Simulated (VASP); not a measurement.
Ga3Sb2As, 12 atoms in the cell. It takes space group P6_3mc (No. 186, hexagonal). Conventional cell: a = 4.275 Å, b = 4.275 Å, c = 21.135 Å, α = 90.00°, β = 90.00°, γ = 120.00°. Within 3.3 Å of Ga (site symmetry 3m) lie 1 As at 2.50 Å and 3 Sb at 2.65 Å. Ga (site symmetry 3m) has 4 Sb at 2.65 to 2.69 Å within 3.5 Å. Within 3.4 Å of Ga (site symmetry 3m) lie 3 As at 2.58 Å and 1 Sb at 2.70 Å. Within 3.5 Å of Sb (site symmetry 3m) lie 4 Ga at 2.65 to 2.70 Å. Within 3.5 Å of Sb (site symmetry 3m) lie 4 Ga at 2.65 to 2.69 Å. Within 3.3 Å of As (site symmetry 3m) lie 4 Ga at 2.50 to 2.58 Å. 

- Program: VASP 6.6.1
- Task: single point
- Functional: PBE
- Potentials or basis: VASP PAW PBE potentials, release 64 (Ga_d, Sb, As)
- Cutoff: 520 eV
- k mesh: 12 × 12 × 2
- Occupations: gaussian, width 0.01 eV
- Spin: no spin polarisation
- Dipole correction: no
- Further INCAR settings: ALGO = Normal; EDIFF = 1e-06; NBANDS = 66

Potentials or basis: VASP PAW PBE potentials, release 64 (Ga_d, Sb, As).

Launch:

```bash
$ cat potpaw_PBE.64/Ga_d/POTCAR potpaw_PBE.64/Sb/POTCAR potpaw_PBE.64/As/POTCAR > POTCAR
$ mpirun -np 1 vasp_std > vasp.out
```

Hardware: 1 thread of Intel Xeon 8259CL (shared host).

Problem. Estimate the wall time of this run.

Solution. Wall time 28 min on 1 thread of Intel Xeon 8259CL, on a shared host, peak memory 0.87 GiB. Counts: scf iterations 16, k points 38.
